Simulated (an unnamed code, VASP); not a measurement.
## Two plane-wave programs on Se

```
Se
1.0
     2.45255   -2.45412    0.00000
     2.45255    2.45412    0.00000
     0.00000    0.00000    5.41642
Se
4
Direct
  0.25000 0.75000 0.41240
  0.75000 0.25000 0.58760
  0.00000 0.50000 0.00000
  0.50000 0.00000 0.00000
```

Alike in both runs: task relaxation of cell and atoms; functional PBE; k mesh 6 × 6 × 4; occupations gaussian, width 0.1 eV; no spin polarisation.

|  | VASP | unnamed code |
| --- | --- | --- |
| version | VASP 6.6.1 | unnamed code |
| potentials or method | VASP PAW PBE potentials, release 64 (Se), cutoff 600 eV | scalar-relativistic, plane waves, PAW |
| valence electrons in the cell | 24 | 64 |

The unnamed code gave:

| Property | Result |
| --- | --- |
| gap on the k mesh at the Fermi level, each at its own relaxed structure (eV) | none |
| relaxed volume (Å³/atom) | 22.47 |
| relaxed length of the cell vector where the two differ most in proportion (Å) | 5.646 |

Which values does VASP return?

gap on the k mesh at the Fermi level, each at its own relaxed structure (eV): none; relaxed volume (Å³/atom): 22.51; relaxed length of the cell vector where the two differ most in proportion (Å): 5.623.

A gap of «none» marks a metal or a gap that the smearing closes. VASP's potentials hold 24 valence electrons a cell and the unnamed code's 64, so a difference there can come from the potentials and not from the codes.

Noted on VASP's run: the volume moved by over 15 %.

Time and hardware:

- unnamed code: 69 s of wall time on 1 thread of an Arm Neoverse V1, started by `dft run input.yaml --threads 1 --pin off --max-ram 2560MiB --backend cpu --events-out ev --progress --plain --runs-dir out`.

Each run was timed once on a shared host, so it is rough. The unnamed code's time covers its whole relaxation, of 10 steps. The unnamed code was a development build.
